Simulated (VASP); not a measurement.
# TiC (zincblende type) (Imm2) in VASP: further runs, part 2 of 2

VASP 6.6.1. The steps go on from the part before.

## Step 3: Electric field gradients, PBE (atom 1 (Ti) moved by [0.0, 0.0, 0.12] A)

The input, INCAR:

```
ALGO = Normal ; EDIFF = 1E-8
ENCUT = 520 ; GGA = PE
ISIF = 2 ; ISMEAR = -1
LASPH = T ; LCHARG = F
LEFG = T ; LREAL = F
LWAVE = F ; NBANDS = 15
NELM = 80 ; PREC = Accurate
SIGMA = 0.05
```

The input, KPOINTS:

```
k-points
0
Gamma
  15 15 15
```

The input, POSCAR:

```
TiC
1.0
    0.0000000000      2.3641273733      2.3641273733
    2.3641273733      0.0000000000      2.3641273733
    2.3641273733      2.3641273733      0.0000000000
Ti C
1 1
Direct
    0.0253793432      0.0253793432     -0.0253793432
    0.2500000000      0.2500000000      0.2500000000
```

Potentials or basis: VASP PAW PBE potentials, release 64 (Ti_sv, C).

The run is started by

```console
> cat potpaw_PBE.64/Ti_sv/POTCAR potpaw_PBE.64/C/POTCAR > POTCAR
> mpirun -np 1 vasp_std > vasp.out
```

OUTCAR:

```text
EDIFF = 1E-8
   ENCUT = 520
   GGA = PE
   ISIF = 2
   ISMEAR = -1
   LASPH = T
   LREAL = F
   NELM = 80
   PREC = Accurate

 ion  position               nearest neighbor table
   1  0.025  0.025  0.975-   2 1.98   2 1.98   2 2.12   2 2.12
   2  0.250  0.250  0.250-   1 1.98   1 1.98   1 2.12   1 2.12

  LATTYP: Found a face centered cubic cell.
 ALAT       =     4.7282547466

  Lattice vectors:

 A1 = (   0.0000000000,   2.3641273733,   2.3641273733)
 A2 = (   2.3641273733,   0.0000000000,   2.3641273733)
 A3 = (   2.3641273733,   2.3641273733,   0.0000000000)

Analysis of symmetry for initial positions (statically):
=====================================================================
 Subroutine PRICEL returns:
 Original cell was already a primitive cell.

 Routine SETGRP: Setting up the symmetry group for a
 face centered cubic supercell.

 Subroutine GETGRP returns: Found  4 space group operations
[... 619 lines left out ...]
  volume of cell :       26.43
      direct lattice vectors                 reciprocal lattice vectors
     0.000000000  2.364127373  2.364127373    -0.211494527  0.211494527  0.211494527
     2.364127373  0.000000000  2.364127373     0.211494527 -0.211494527  0.211494527
     2.364127373  2.364127373  0.000000000     0.211494527  0.211494527 -0.211494527

 POSITION                                       TOTAL-FORCE (eV/Angst)
 -----------------------------------------------------------------------------------
      2.36413      2.36413      0.12000        -0.000000     -0.000000     -1.273155
      1.18206      1.18206      1.18206         0.000000      0.000000      1.273155
 -----------------------------------------------------------------------------------
    total drift:                                0.000001      0.000001     -0.000117

  FREE ENERGIE OF THE ION-ELECTRON SYSTEM (eV)
  ---------------------------------------------------
  free  energy   TOTEN  =       -17.2834250439 eV

  energy  without entropy=      -17.2832108900  energy(sigma->0) =      -17.28331797

 Electric field gradients (V/A^2)
---------------------------------------------------------------------
 ion       V_xx      V_yy      V_zz      V_xy      V_xz      V_yz
---------------------------------------------------------------------
   1      -1.477    -1.477     2.955   -34.416     0.001     0.001
   2      -0.591    -0.591     1.183    -6.172    -0.000    -0.000
---------------------------------------------------------------------

 Electric field gradients after diagonalization (V/A^2)
 (convention: |V_zz| > |V_xx| > |V_yy|)
----------------------------------------------------------------------
 ion       V_xx      V_yy      V_zz     asymmetry (V_yy - V_xx)/ V_zz
----------------------------------------------------------------------
   1      32.939     2.955   -35.894       0.835
   2       5.581     1.183    -6.764       0.650
----------------------------------------------------------------------

           NMR quadrupolar parameters

 Cq : quadrupolar parameter    Cq=e*Q*V_zz/h
 eta: asymmetry parameters     (V_yy - V_xx)/ V_zz
 Q  : nuclear electric quadrupole moment in mb (millibarn)
----------------------------------------------------------------------
 ion       Cq(MHz)       eta       Q (mb)
----------------------------------------------------------------------
   1      -0.087       0.835       1.000
   2      -0.016       0.650       1.000
----------------------------------------------------------------------
```

OSZICAR:

```text
N       E                     dE             d eps       ncg     rms          rms(c)
DAV:   1     0.121136996428E+03    0.12114E+03   -0.75719E+03 15367   0.122E+03
DAV:   2    -0.137398058199E+02   -0.13488E+03   -0.12514E+03 16438   0.329E+02
DAV:   3    -0.233864751923E+02   -0.96467E+01   -0.94710E+01 21644   0.829E+01
DAV:   4    -0.237157603148E+02   -0.32929E+00   -0.32903E+00 19148   0.144E+01
DAV:   5    -0.237242532810E+02   -0.84930E-02   -0.84926E-02 21397   0.206E+00    0.181E+01
DAV:   6    -0.180068756895E+02    0.57174E+01   -0.18359E+01 22102   0.571E+01    0.792E+00
DAV:   7    -0.173296575381E+02    0.67722E+00   -0.26468E+00 18472   0.237E+01    0.448E+00
DAV:   8    -0.172703457536E+02    0.59312E-01   -0.15775E-01 16425   0.560E+00    0.224E+00
DAV:   9    -0.172932346585E+02   -0.22889E-01   -0.76910E-02 21146   0.328E+00    0.945E-01
DAV:  10    -0.172849022396E+02    0.83324E-02   -0.12469E-02 18827   0.181E+00    0.401E-01
DAV:  11    -0.172834968492E+02    0.14054E-02   -0.14965E-03 16766   0.551E-01    0.881E-02
DAV:  12    -0.172834215161E+02    0.75333E-04   -0.21956E-04 21973   0.175E-01    0.127E-02
DAV:  13    -0.172834252870E+02   -0.37709E-05   -0.17367E-05 15612   0.389E-02    0.911E-03
DAV:  14    -0.172834254919E+02   -0.20483E-06   -0.65272E-07 21044   0.971E-03    0.569E-03
DAV:  15    -0.172834250509E+02    0.44094E-06   -0.46440E-07 18730   0.118E-02    0.171E-03
DAV:  16    -0.172834250390E+02    0.11896E-07   -0.62281E-08 19209   0.374E-03    0.215E-04
DAV:  17    -0.172834250439E+02   -0.48933E-08   -0.54987E-09  7806   0.775E-04
   1 F= -.17283425E+02 E0= -.17283318E+02  d E =-.214154E-03
```

stdout:

```text
POSCAR found type information on POSCAR TiC
 POSCAR found :  2 types and       2 ions
 scaLAPACK will be used
 LDA part: xc-table for (Slater+PW92), standard interpolation
 POSCAR, INCAR and KPOINTS ok, starting setup
 FFT: planning ... GRIDC
 FFT: planning ... GRID_SOFT
 FFT: planning ... GRID
 WAVECAR not read
 entering main loop
ion   1

ion   2
```

Wall time 6 min (1 thread of Intel Xeon Platinum 8259CL at 2.50GHz (Skylake/Cascade Lake), shared host); peak memory 0.32 GiB.

Results:

| Item | Value |
| --- | --- |
| Free energy | -17.2834 eV |
| Pressure | 1.2 GPa |
| Largest force | 1.273 eV/Å |
| Band gap on the k mesh | 0.28 eV (least direct gap 0.43 eV) |
| Largest electric field gradient by atom | Ti -35.9; C -6.8 V/Å² |

Forces on the atoms (eV/Å):
```
Ti   0.000  0.000 -1.273
C    0.000  0.000  1.273
```

Levels at points of the mesh, in eV from the valence-band top:
```
           k point  band 6  band 7  band 8  band 9  band 10  band 11
(0.00, 0.00, 0.00)   -2.25   -2.12   -1.88    2.16     2.17     5.52
```

Electric field gradients, principal values (V/Å²):
```
atom  least  middle  greatest (by size)
1 Ti  2.955  32.939             -35.894
 2 C  1.183   5.581              -6.764
```

Caveat: the cell differs from its parent crystal (atom 1 (Ti) moved by [0.0, 0.0, 0.12] A); without QUAD_EFG the Cq values of the log hold for a quadrupole moment of 1 mb, not for the nuclei; forces of over 1 eV/Å act on the atoms, so gaps and moduli don't describe the material at rest.
